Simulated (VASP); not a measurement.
## V: relaxation of cell and atoms with r2SCAN

V:

```
V
1.0
     3.50893    0.00000    0.00000
    -1.75447    3.03882    0.00000
     0.00000    0.00000    3.98100
V
3
Cartesian
  0.7909 0.0000 1.3270
  -0.3955 0.6850 2.6540
  1.3590 2.3539 0.0000
```

- Program: VASP 6.6.1
- Task: relaxation of cell and atoms
- Functional: r2SCAN
- Potentials or basis: VASP PAW PBE potentials, release 64 (V_sv)
- Cutoff: 600 eV
- k mesh: 6 × 6 × 4
- Occupations: gaussian, width 0.1 eV
- Spin: no spin polarisation
- Dipole correction: no
- Further INCAR settings: ALGO = Normal; EDIFF = 1e-06; IBRION = 2; EDIFFG = -0.04; NSW = 90; ISIF = 3

```
Relaxed volume                        : 13.25 Å³/atom
Relaxed cell                          : a = 4.145 Å, b = 4.145 Å, c = 2.670 Å, α = 90.00°, β = 90.00°, γ = 120.00°
Space group after relaxing (to 0.1 Å) : R-3m (No. 166)
Energy gained by relaxing             : 1756.7 meV/atom
Ionic steps                           : 25
Pressure after relaxing               : 0.1 GPa
Largest force after relaxing          : 0.028 eV/Å
Band gap on the k mesh                : zero (an odd number of electrons rules out a gap without spin polarisation)
```

Forces in eV/Å, atoms in the order of the input:
```
V   -0.028  0.000  0.000
V    0.014 -0.024  0.000
V    0.014  0.024  0.000
```

Stress tensor (GPa, compression positive):
```
0.03 0.00 0.00
0.00 0.03 0.00
0.00 0.00 0.14
```

Step by step:
| step | energy change (eV) | largest force (eV/Å) | pressure (GPa) | volume (Å³) |
| --- | --- | --- | --- | --- |
| 1 | 0.0000 | 5.0817 | 23.38 | 42.45 |
| 2 | -1.2118 | 1.0172 | -21.35 | 56.41 |
| 3 | -1.4420 | 1.7905 | -12.10 | 50.76 |
| 4 | -2.3590 | 1.4658 | -3.64 | 44.84 |
| 5 | -2.5402 | 0.2423 | 10.09 | 40.66 |
| 6 | -2.5616 | 0.6443 | 5.65 | 41.73 |
| 7 | -2.5620 | 0.5760 | 6.36 | 41.54 |
| 8 | -2.7158 | 0.5843 | 0.61 | 42.98 |
| 9 | -2.7197 | 0.7592 | -0.44 | 43.26 |
| 10 | -2.9270 | 1.1231 | -3.29 | 43.86 |
| 11 | -3.6944 | 1.8004 | -10.43 | 45.07 |
| 12 | -3.8766 | 1.9147 | -4.38 | 44.40 |
| 13 | -4.0129 | 2.2176 | -10.82 | 45.27 |
| 14 | -4.2186 | 2.1907 | -8.84 | 44.47 |
| 15 | -4.2847 | 2.1761 | -7.19 | 43.91 |
| 16 | -4.2635 | 1.9678 | -0.88 | 42.62 |
| 17 | -4.2955 | 2.1394 | -5.20 | 43.41 |
| 18 | -4.4901 | 2.0625 | -4.28 | 42.71 |
| 19 | -4.9530 | 1.4777 | -0.09 | 40.65 |
| 20 | -5.0586 | 0.0038 | 18.52 | 36.66 |
| 21 | -5.1619 | 0.5939 | 9.29 | 38.25 |
| 22 | -5.2518 | 0.1648 | -1.95 | 40.17 |
| 23 | -5.2518 | 0.1641 | -1.99 | 40.18 |
| 24 | -5.2662 | 0.0901 | -0.91 | 39.93 |
| 25 | -5.2702 | 0.0278 | 0.07 | 39.74 |

Final structure:
```
V
1.0
     4.14524    0.00000    0.00000
    -2.07262    3.58988    0.00000
     0.00000    0.00000    2.67030
V
3
Direct
  0.33448 0.00000 0.33333
  0.00000 0.33448 0.66667
  0.66552 0.66552 0.00000
```

Levels at points of the mesh, in eV from the Fermi level:
| k point | band 16 | band 17 | band 18 | band 19 | band 20 | band 21 | band 22 | band 23 |
| --- | --- | --- | --- | --- | --- | --- | --- | --- |
| (0.00, 0.00, 0.00) | -0.93 | -0.92 | -0.92 | -0.91 | 0.27 | 0.27 | 0.98 | 2.80 |
| (0.50, 0.00, 0.00) | -1.08 | -0.44 | -0.40 | -0.17 | -0.14 | 1.86 | 1.87 | 1.93 |
| (0.00, 0.00, 0.50) | -2.35 | -1.21 | -1.20 | -1.20 | -1.20 | 3.12 | 3.12 | 3.12 |
| (0.50, 0.00, 0.50) | -1.56 | -1.54 | -1.23 | -0.09 | -0.06 | 1.31 | 2.33 | 2.35 |

Run time: 50 min on 1 thread of Intel(R) Xeon(R) Platinum 8375C CPU @ 2.90GHz (Ice Lake), on a shared host, peak memory 0.19 GiB.

Caveat: the k points lie up to 0.59 Å⁻¹ apart in the final cell, too coarse for converged energies and pressures of a metal; a cell axis changed by over 15 % at a fixed basis, so the end point is rough; the PAW data sets were made with another functional, which shifts forces and pressure a little.
